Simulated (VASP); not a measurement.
Input of a VASP 6.6.1 run:

The input INCAR:

```
SYSTEM = Ta2SiN2
PREC     = Accurate       ! precision mode
ENCUT    = 600            ! plane-wave cutoff, eV
EDIFF    = 1E-6           ! SCF threshold, eV
ISMEAR   = 0              ! smearing method
SIGMA    = 0.15           ! smearing width, eV
LREAL    = .FALSE.        ! projectors in reciprocal space
LASPH    = .TRUE.         ! aspherical terms in the spheres
NELM     = 120            ! most SCF steps
ALGO     = Normal         ! electronic algorithm
ISIF     = 2              ! what is computed and relaxed
LWAVE    = .FALSE.        ! write WAVECAR
LCHARG   = .FALSE.        ! write CHGCAR
GGA      = PE             ! functional
NBANDS   = 26             ! bands
GGA_COMPAT= .FALSE.
```

KPOINTS

```
regular mesh
0
G
  5 5 5
  0 0 0
```

POSCAR

```
Ta2SiN2
1.0
   -1.7502925357      1.7502925357      5.4743150730
    1.7502925357     -1.7502925357      5.4743150730
    1.7502925357      1.7502925357     -5.4743150730
Ta Si N
2 1 2
Direct
    0.3513924723      0.3513924723      0.0000000000
    0.6486075277      0.6486075277      0.0000000000
    0.0000000000      0.0000000000      0.0000000000
    0.7500000000      0.2500000000      0.5000000000
    0.2500000000      0.7500000000      0.5000000000
```

Potentials or basis: VASP PAW PBE potentials, release 64 (Ta_pv, Si, N).

Launch:

```bash
$ cat potpaw_PBE.64/Ta_pv/POTCAR potpaw_PBE.64/Si/POTCAR potpaw_PBE.64/N/POTCAR > POTCAR
$ mpirun -np 1 vasp_std > vasp.out
```

**Question.** What does it give for the band gap on the k mesh?

**Answer.** Zero (bands 18 and 19 overlap by 1.60 eV).

**Question.** What does it give for the largest force?

**Answer.** 0.129 eV/Å.

**Question.** Predict the pressure.

**Answer.** 0.2 GPa.

Stress tensor (GPa, compression positive):
```
 0.45  0.00  0.00
 0.00  0.45  0.00
 0.00  0.00 -0.19
```

Caveat: the k points lie up to 0.38 Å⁻¹ apart, too coarse for converged energies and pressures of a metal; spin-orbit coupling is left out, which moves the levels of the heavy elements.

Run time: the PBE single point behind this (5 atoms in its input) needed 80 s of wall time on one MPI rank of Intel Xeon (Emerald Rapids). The host was shared with other jobs.
